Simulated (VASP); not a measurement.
Set up this calculation in VASP 6.6.1, as the native input.

* Task: single point
* Functional: r2SCAN
* Potentials or basis: VASP PAW PBE potentials, release 64 (In_d, O)
* Cutoff: 520 eV
* k mesh: 6 × 6 × 6
* Occupations: gaussian, width 0.05 eV
* Spin: no spin polarisation
* Dipole correction: no
* Further INCAR settings: ALGO = Normal; EDIFF = 1e-07; NBANDS = 55

The system is In2O3.

```
In O
1.0
     2.61624    1.51049    4.73208
    -2.61624    1.51049    4.73208
     0.00000   -3.02097    4.73208
In O
4 6
Direct
  0.35707 0.35707 0.35707
  0.14293 0.14293 0.14293
  0.64293 0.64293 0.64293
  0.85707 0.85707 0.85707
  0.54657 0.95343 0.25000
  0.25000 0.54657 0.95343
  0.95343 0.25000 0.54657
  0.45343 0.04657 0.75000
  0.75000 0.45343 0.04657
  0.04657 0.75000 0.45343
```

This cell differs from its parent crystal: strain -0.050 along x and y, -0.025 along z.

These files were run (other wordings do the same):

POSCAR

```
In2O3
1.0
    2.6162397591      1.5104867292      4.7320843872
   -2.6162397591      1.5104867292      4.7320843872
    0.0000000000     -3.0209734584      4.7320843872
In O
4 6
Direct
    0.3570704061      0.3570704061      0.3570704061
    0.1429295939      0.1429295939      0.1429295939
    0.6429295939      0.6429295939      0.6429295939
    0.8570704061      0.8570704061      0.8570704061
    0.5465740402      0.9534259598      0.2500000000
    0.2500000000      0.5465740402      0.9534259598
    0.9534259598      0.2500000000      0.5465740402
    0.4534259598      0.0465740402      0.7500000000
    0.7500000000      0.4534259598      0.0465740402
    0.0465740402      0.7500000000      0.4534259598
```

INCAR.step1

```
SYSTEM = In2O3
  PREC = Accurate
  ENCUT = 520
  ISMEAR = 0
  SIGMA = 0.05
  LREAL = .False.
  LASPH = .True.
  NELM = 80
  NBANDS = 55
  GGA = PE
  ALGO = Normal
  EDIFF = 1E-4
  LWAVE = .True.
  LCHARG = .False.
```

INCAR.step2

```
SYSTEM = In2O3
  PREC = Accurate
  ENCUT = 520
  EDIFF = 1E-7
  ISMEAR = 0
  SIGMA = 0.05
  LREAL = .False.
  LASPH = .True.
  NELM = 80
  ALGO = Normal
  ISIF = 2
  LWAVE = .False.
  LCHARG = .True.
  METAGGA = R2SCAN
  LMIXTAU = .True.
  LELF = .True.
  LVHAR = .True.
  NBANDS = 55
  ISTART = 1
```

KPOINTS

```
Automatic mesh
0
Gamma
  6 6 6
  0 0 0
```

Potentials or basis: VASP PAW PBE potentials, release 64 (In_d, O).

The run is started by

```sh
$ cat potpaw_PBE.64/In_d/POTCAR potpaw_PBE.64/O/POTCAR > POTCAR
$ cp INCAR.step1 INCAR
$ mpirun -np 1 vasp_std > vasp.out
$ cp INCAR.step2 INCAR
$ mpirun -np 1 vasp_std > vasp.out
```

It gave:

```json
{
 "Pressure": "33.5 GPa",
 "Largest force": "0.125 eV/Å",
 "Band gap on the k mesh": "2.63 eV"
}
```

Caveat: the cell differs from its parent crystal (strain -0.050 along x and y, -0.025 along z); the stress differs along the axes, from 27 to 37 GPa; the PAW data sets were made with another functional, which shifts forces and pressure a little; spin-orbit coupling is left out, which moves the levels of the heavy elements.

Wall time 21 min on 1 thread of Intel Xeon 8259CL, on a shared host, peak memory 0.37 GiB.
